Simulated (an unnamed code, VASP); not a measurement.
## SnO2 in VASP and in the unnamed code

File INCAR:

```
SYSTEM = SnO2
  PREC = Accurate
  ENCUT = 520
  EDIFF = 1E-6
  ISMEAR = 0
  SIGMA = 0.05
  LREAL = .FALSE.
  LASPH = .TRUE.
  NELM = 100
  ALGO = Normal
  ISIF = 2
  LWAVE = .FALSE.
  LCHARG = .FALSE.
  GGA = PE
  IVDW = 12
  NBANDS = 35
```

KPOINTS

```
regular mesh
0
G
  12 12 4
  0 0 0
```

Contents of POSCAR:

```
SnO2
1.0
    3.2542045470      0.0000000000      0.0000000000
   -1.6271022735      2.8182238069      0.0000000000
    0.0000000000      0.0000000000      9.8605651980
Sn O
2 4
Direct
    0.0000000000      0.0000000000      0.5000000000
    0.0000000000      0.0000000000      0.0000000000
    0.6666666667      0.3333333333      0.4017901367
    0.6666666667      0.3333333333      0.0982098633
    0.3333333333      0.6666666667      0.5982098633
    0.3333333333      0.6666666667      0.9017901367
```

Input for the unnamed code:

```yaml
crystal:
  lattice:
    - [3.254204547, 0.0, 0.0]
    - [-1.6271022735, 2.8182238069, 0.0]
    - [0.0, 0.0, 9.860565198]
  atoms:
    - { symbol: Sn, position: [0.0, 0.0, 0.5] }
    - { symbol: Sn, position: [0.0, 0.0, 0.0] }
    - { symbol: O, position: [0.6666666667, 0.3333333333, 0.4017901367] }
    - { symbol: O, position: [0.6666666667, 0.3333333333, 0.0982098633] }
    - { symbol: O, position: [0.3333333333, 0.6666666667, 0.5982098633] }
    - { symbol: O, position: [0.3333333333, 0.6666666667, 0.9017901367] }
basis:
  ecutwfc: 520.0
kpoints:
  mp_grid: { grid: [12, 12, 4] }
hamiltonian:
  xc: pbe
  dispersion: d3bj
scf:
  occupations: { method: gaussian, width: 0.05 }
output:
  forces: true
  stress: true
  eigenvalues: true
```

Alike in both runs: task single point; functional PBE; dispersion D3(BJ); k mesh 12 × 12 × 4; occupations gaussian, width 0.05 eV; no spin polarisation.

```csv
,VASP,unnamed code
version,VASP 6.6.1,unnamed code
potentials or method,"VASP PAW PBE potentials, release 64 (Sn_d, O)","scalar-relativistic, plane waves, PAW"
plane-wave cutoff (eV),520,520
valence electrons in the cell,52,52
```

The unnamed code gave:

```
gap on the k mesh at the Fermi level (eV)                     : 1.71
least direct gap on the mesh (eV)                             : 2.12
pressure (GPa)                                                : -0.6
traceless stress, the component that is largest in VASP (GPa) : 3.87
rms of the force components (eV/Å)                            : 0.140
```

Task: What did VASP give for the same quantities?

Result: gap on the k mesh at the Fermi level (eV): 1.69; least direct gap on the mesh (eV): 2.10; pressure (GPa): 0.0; traceless stress, the component that is largest in VASP (GPa): 3.48; rms of the force components (eV/Å): 0.164.

Atom by atom the forces differ by 0.024 eV/Å (rms over components).

Run times:

- unnamed code: 3 s of wall time on 1 thread of an AMD EPYC 9R45 (Zen 5), started by `dft run input.yaml --threads 1 --pin off --max-ram 2048MiB --backend cpu --events-out ev --progress --plain --runs-dir out`.

Each time is that of a single run on a host shared with other jobs, which can slow it. A time includes anything else that the run computed. The unnamed code was a development build. These times show the scale of the cost.
